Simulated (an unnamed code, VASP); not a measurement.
## GaRe2Sb3: VASP beside the unnamed code

```
Ga Re Sb
1.0
     4.55781    0.00000    0.00000
    -2.27890    3.94718    0.00000
     0.00000    0.00000    7.38013
Ga Re Sb
1 2 3
Direct
  0.00000 0.00000 0.50000
  0.66667 0.33333 0.09544
  0.33333 0.66667 0.90456
  0.00000 0.00000 0.00000
  0.66667 0.33333 0.72447
  0.33333 0.66667 0.27553
```

Change from the starting cell: species swapped into the Ba2ClF3 type (P-3m1, No. 164).

Alike in both runs: functional PBE; k mesh 12 × 12 × 6; occupations gaussian, width 0.1 eV; no spin polarisation.

The unnamed code relaxed the structure, and its values are those at the end. VASP's run is a single point on that final structure, the one shown.

```csv
,VASP,unnamed code
version,VASP 6.6.1,unnamed code
potentials or method,"VASP PAW PBE potentials, release 64 (Ga_d, Re, Sb)","scalar-relativistic, plane waves, PAW"
plane-wave cutoff (eV),520,420
valence electrons in the cell,42,88
```

```tsv
	VASP	unnamed code	unnamed code less VASP
gap on the k mesh at the Fermi level (eV)	none	none	-
pressure (GPa)	0.0	0.0	+0.05
rms of the force components (eV/Å)	0.010	0.000	-0.0094
```

A gap of «none» marks a metal or a gap that the smearing closes. VASP's potentials hold 42 valence electrons a cell and the unnamed code's 88, so a difference there can come from the potentials and not from the codes.

Neither program's run includes spin-orbit coupling.

Run times:

|  | VASP | unnamed code |
| --- | --- | --- |
| wall time | not given | 168 s |
| run on | 1 core | 1 thread |
| processor | virtual AMD Turin | Intel Xeon Platinum 8259CL (Skylake/Cascade Lake) |
| launch command | `mpirun -np 1 vasp_std > vasp.out` | `dft run input.yaml --threads 1 --pin off --max-ram 2560MiB --backend cpu --events-out ev --progress --plain --runs-dir out` |

Each time is that of a single run on a host shared with other jobs, which can slow it. The unnamed code's time covers its whole relaxation, of 5 steps. The unnamed code was a development build.
